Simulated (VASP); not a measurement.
# BaCa3O4 (Pm-3m) in VASP: single point with PBEsol

Aim: the single point of BaCa3O4 with PBEsol.

Program: VASP 6.6.1. These are calculated values, not measurements. Logs are shortened: lines on timing, memory, paths and dates and some standing lists are left out, and cuts for length are marked.

## 1. The cell of the first run

It takes space group Pm-3m (No. 221, cubic). Conventional cell: a = 5.108 Å, b = 5.108 Å, c = 5.108 Å, α = 90.00°, β = 90.00°, γ = 90.00°. Within 3.4 Å of Ba (site symmetry m-3m) lie 6 O at 2.55 Å. Ca (site symmetry 4/mmm) has 6 O at 2.55 Å within 3.4 Å. Within 3.4 Å of O (site symmetry m-3m) lie 6 Ca at 2.55 Å. O (site symmetry 4/mmm) has 2 Ba at 2.55 Å and 4 Ca at 2.55 Å within 3.4 Å.

## 2. Single point, PBEsol

Input file INCAR:

```
SYSTEM = BaCa3O4
ALGO = Normal
EDIFF = 1E-6
ENCUT = 1340
GGA = PS
GGA_COMPAT = .FALSE.
ISIF = 2
ISMEAR = 0
LASPH = .TRUE.
LCHARG = .FALSE.
LREAL = .FALSE.
LWAVE = .FALSE.
NBANDS = 42
NELM = 120
PREC = Accurate
SIGMA = 0.01
```

Input file KPOINTS:

```
Automatic mesh
0
Gamma
  4 4 4
  0.5 0.5 0.5
```

Input file POSCAR:

```
BaCa3O4
1.0
    5.1082500000      0.0000000000      0.0000000000
    0.0000000000      5.1082500000      0.0000000000
    0.0000000000      0.0000000000      5.1082500000
Ba Ca O
1 3 4
Direct
    0.5000000000      0.5000000000      0.5000000000
    0.0000000000      0.0000000000      0.5000000000
    0.0000000000      0.5000000000      0.0000000000
    0.5000000000      0.0000000000      0.0000000000
    0.0000000000      0.0000000000      0.0000000000
    0.5000000000      0.5000000000      0.0000000000
    0.0000000000      0.5000000000      0.5000000000
    0.5000000000      0.0000000000      0.5000000000
```

Potentials or basis: VASP PAW PBE potentials, release 64 (Ba_sv, Ca_sv, O_h).

Run with:

```sh
$ cat potpaw_PBE.64/Ba_sv/POTCAR potpaw_PBE.64/Ca_sv/POTCAR potpaw_PBE.64/O_h/POTCAR > POTCAR
$ mpirun -np 1 vasp_std > vasp.out
```

OUTCAR:

```text
SYSTEM = BaCa3O4
   EDIFF = 1E-6
   ENCUT = 1340
   GGA = PS
   ISIF = 2
   ISMEAR = 0
   LASPH = .TRUE.
   LREAL = .FALSE.
   NELM = 120
   PREC = Accurate

 ion  position               nearest neighbor table
   1  0.500  0.500  0.500-   6 2.55   7 2.55   8 2.55   6 2.55   8 2.55   7 2.55   3 3.61   4 3.61
                             2 3.61   2 3.61   4 3.61   3 3.61   4 3.61   2 3.61   3 3.61   4 3.61
   2  0.000  0.000  0.500-   1 3.61   1 3.61   1 3.61   1 3.61
   3  0.000  0.500  0.000-   1 3.61   1 3.61   1 3.61   1 3.61
   4  0.500  0.000  0.000-   1 3.61   1 3.61   1 3.61   1 3.61
   5  0.000  0.000  0.000-
   6  0.500  0.500  0.000-   1 2.55   1 2.55
   7  0.000  0.500  0.500-   1 2.55   1 2.55
   8  0.500  0.000  0.500-   1 2.55   1 2.55

  LATTYP: Found a simple cubic cell.
 ALAT       =     5.1082500000

  Lattice vectors:

 A1 = (   5.1082500000,   0.0000000000,   0.0000000000)
 A2 = (   0.0000000000,   5.1082500000,   0.0000000000)
 A3 = (   0.0000000000,   0.0000000000,   5.1082500000)

Analysis of symmetry for initial positions (statically):
=====================================================================
 Subroutine PRICEL returns:
 Original cell was already a primitive cell.

 Routine SETGRP: Setting up the symmetry group for a
 simple cubic supercell.

 Subroutine GETGRP returns: Found 48 space group operations
 (whereof 48 operations were pure point group operations)
 out of a pool of 48 trial point group operations.

The static configuration has the point symmetry O_h .

Analysis of symmetry for dynamics (positions and initial velocities):
=====================================================================
 Subroutine PRICEL returns:
 Original cell was already a primitive cell.

 Routine SETGRP: Setting up the symmetry group for a
 simple cubic supercell.

 Subroutine GETGRP returns: Found 48 space group operations
 (whereof 48 operations were pure point group operations)
 out of a pool of 48 trial point group operations.

The dynamic configuration has the point symmetry O_h .

 Subroutine INISYM returns: Found 48 space group operations
 (whereof 48 operations are pure point group operations),
 and found     1 'primitive' translations

----------------------------------------------------------------------------------------

                                     Primitive cell
[... 86 lines left out ...]
   IBRION =     -1    ionic relax: 0-MD 1-quasi-New 2-CG
   NFREE  =      0    steps in history (QN), initial steepest desc. (CG)
   ISIF   =      2    stress and relaxation
   ISYM   =      2    0-nonsym 1-usesym 2-fastsym
   POTIM  = 0.5000    time-step for ionic-motion
   TEBEG  =    0.0;   TEEND  =   0.0 temperature during run
   PSTRESS=    0.0 pullay stress
   NELECT =      64.0000    total number of electrons
   NUPDOWN=      -1.0000    fix difference up-down
   EMIN   =  10.00;   EMAX   =-10.00  energy-range for DOS
   EFERMI =   0.00;   METHOD = LEGACY
   ISMEAR =     0;   SIGMA  =   0.01  broadening in eV -4-tet -1-fermi 0-gaus
   EFERMI_NEDOS =   21; number of points for ismear=-14 and -15
   IALGO  =     38    algorithm
   IMIX   =      4    mixing-type and parameters
     AMIX     =   0.40;   BMIX     =  1.00
     AMIX_MAG =   1.60;   BMIX_MAG =  1.00
  volume/ion in A,a.u.               =      16.66       112.44
  Fermi-wavevector in a.u.,A,eV,Ry     =   1.281925  2.422487 22.358892  1.643332
  Thomas-Fermi vector in A             =   2.414267
   LORBIT       =      0    0 simple, 1 ext, 2 COOP (PROOUT), +10 PAW based schemes
   GGA     = PS    functional components
   LHFCALC =     F    Hartree Fock is set to
   AEXX    =    0.0000 exact exchange contribution
   IVDW    =     0    specifies the selected vdW correction
   LEPSILON=     F    determine dielectric tensor
   LRPA    =     F    only Hartree local field effects (RPA)
 non-spin polarized calculation
 Gauss-broadening in eV      SIGMA  =   0.01
  energy-cutoff  :     1340.00
  volume of cell :      133.30
 maximum number of plane-waves:     14861
 NGX is ok and might be reduce to    64

 number of electron      64.0000000 magnetization

 Free energy of the ion-electron system (eV)
  ---------------------------------------------------
  ext. energy  EPLUGINS =         0.00000000
  ---------------------------------------------------
  free energy    TOTEN  =       -51.08497233 eV

  energy without entropy =      -51.08497233  energy(sigma->0) =      -51.08497233

 E-fermi :   2.4687     XC(G=0): -10.1616

 val. band max:        2.3998900071   @ k =   0.1250   0.1250   0.1250
 cond. band min:       5.4359839537   @ k =   0.1250   0.1250   0.1250
 fundamental gap:      3.0360939466
 Fermi energy:         2.4687061932

 k-point     1 :       0.1250    0.1250    0.1250
  band No.  band energies     occupation
      1     -36.5311      2.00000
      2     -36.4923      2.00000
      3     -36.4923      2.00000
      4     -22.0322      2.00000
      5     -17.7848      2.00000
      6     -17.7392      2.00000
[... 169 lines left out ...]
     41       8.8353      0.00000
     42       9.1450      0.00000

------------------------ aborting loop because EDIFF is reached ----------------------------------------

  FORCE on cell =-STRESS in cart. coord.  units (eV):
  Direction    XX          YY          ZZ          XY          YZ          ZX
  --------------------------------------------------------------------------------------
  -------------------------------------------------------------------------------------
  Total       -3.0251488     -3.0251488     -3.0251488     -0.0000000     -0.0000000      0.0000000
  in kB      -36.3614253    -36.3614253    -36.3614253     -0.0000000     -0.0000000      0.0000000
  external PRESSURE =     -36.3614253 kB  Pullay stress =       0.0000000 kB

 VOLUME and BASIS-vectors are now :
 -----------------------------------------------------------------------------
  energy-cutoff  :     1340.00
  volume of cell :      133.30
      direct lattice vectors                 reciprocal lattice vectors
     5.108250000  0.000000000  0.000000000     0.195761758  0.000000000  0.000000000
     0.000000000  5.108250000  0.000000000     0.000000000  0.195761758  0.000000000
     0.000000000  0.000000000  5.108250000     0.000000000  0.000000000  0.195761758

 POSITION                                       TOTAL-FORCE (eV/Angst)
 -----------------------------------------------------------------------------------
      2.55412      2.55412      2.55412         0.000000      0.000000      0.000000
      0.00000      0.00000      2.55412         0.000000      0.000000      0.000000
      0.00000      2.55412      0.00000         0.000000      0.000000      0.000000
      2.55412      0.00000      0.00000         0.000000      0.000000      0.000000
      0.00000      0.00000      0.00000         0.000000      0.000000      0.000000
      2.55412      2.55412      0.00000         0.000000      0.000000      0.000000
      0.00000      2.55412      2.55412         0.000000      0.000000      0.000000
      2.55412      0.00000      2.55412         0.000000      0.000000      0.000000
 -----------------------------------------------------------------------------------
    total drift:                                0.000000      0.000000      0.000000

  FREE ENERGIE OF THE ION-ELECTRON SYSTEM (eV)
  ---------------------------------------------------
  free  energy   TOTEN  =       -51.0849723348 eV

  energy  without entropy=      -51.0849723348  energy(sigma->0) =      -51.08497233
```

OSZICAR:

```text
N       E                     dE             d eps       ncg     rms          rms(c)
DAV:   1     0.990072779737E+03    0.99007E+03   -0.53782E+04   336   0.309E+03
DAV:   2     0.112733997151E+03   -0.87734E+03   -0.84606E+03   356   0.631E+02
DAV:   3    -0.474704719630E+02   -0.16020E+03   -0.15116E+03   552   0.182E+02
DAV:   4    -0.579032231946E+02   -0.10433E+02   -0.10359E+02   432   0.452E+01
DAV:   5    -0.583610158311E+02   -0.45779E+00   -0.45733E+00   568   0.847E+00    0.185E+01
DAV:   6    -0.512389746328E+02    0.71220E+01   -0.41573E+01   520   0.328E+01    0.102E+01
DAV:   7    -0.512004261089E+02    0.38549E-01   -0.61011E+00   480   0.116E+01    0.523E+00
DAV:   8    -0.511207510689E+02    0.79675E-01   -0.97176E-01   464   0.522E+00    0.161E+00
DAV:   9    -0.510805505282E+02    0.40201E-01   -0.15694E-01   536   0.192E+00    0.484E-01
DAV:  10    -0.510856170024E+02   -0.50665E-02   -0.68991E-02   480   0.982E-01    0.360E-01
DAV:  11    -0.510852500324E+02    0.36697E-03   -0.15458E-02   496   0.595E-01    0.150E-01
DAV:  12    -0.510849454647E+02    0.30457E-03   -0.24752E-03   496   0.262E-01    0.373E-02
DAV:  13    -0.510849769179E+02   -0.31453E-04   -0.73073E-04   480   0.104E-01    0.249E-02
DAV:  14    -0.510849755311E+02    0.13869E-05   -0.71217E-05   488   0.405E-02    0.177E-02
DAV:  15    -0.510849729716E+02    0.25594E-05   -0.57064E-05   456   0.305E-02    0.731E-03
DAV:  16    -0.510849723348E+02    0.63680E-06   -0.55063E-06   392   0.102E-02
   1 F= -.51084972E+02 E0= -.51084972E+02  d E =-.191247E-23
```

stdout:

```text
POSCAR found type information on POSCAR BaCaO
 POSCAR found :  3 types and       8 ions
 scaLAPACK will be used
 -----------------------------------------------------------------------------
|                                                                             |
|                                                                             |
|     You enforced a specific xc type in the INCAR file but a different       |
|     I HOPE YOU KNOW WHAT YOU ARE DOING!                                     |
|                                                                             |
 -----------------------------------------------------------------------------

 LDA part: xc-table for (Slater+PW92), standard interpolation
 POSCAR, INCAR and KPOINTS ok, starting setup
 FFT: planning ... GRIDC
 FFT: planning ... GRID_SOFT
 FFT: planning ... GRID
 WAVECAR not read
 entering main loop
```

Run time: 3.4 min. Hardware: 1 thread of Intel Xeon Platinum 8259CL at 2.50GHz (Skylake/Cascade Lake), shared host; peak memory 0.58 GiB.

What came out:

* Free energy: -51.0850 eV
* Pressure: -3.6 GPa
* Band gap on the k mesh: 3.04 eV

Caveat: the cell stands under tension; the PAW data sets were made with another functional, which shifts forces and pressure a little; spin-orbit coupling is left out, which moves the levels of the heavy elements; a shifted mesh leaves out Γ, where band edges can lie. A k mesh can miss the band edges.
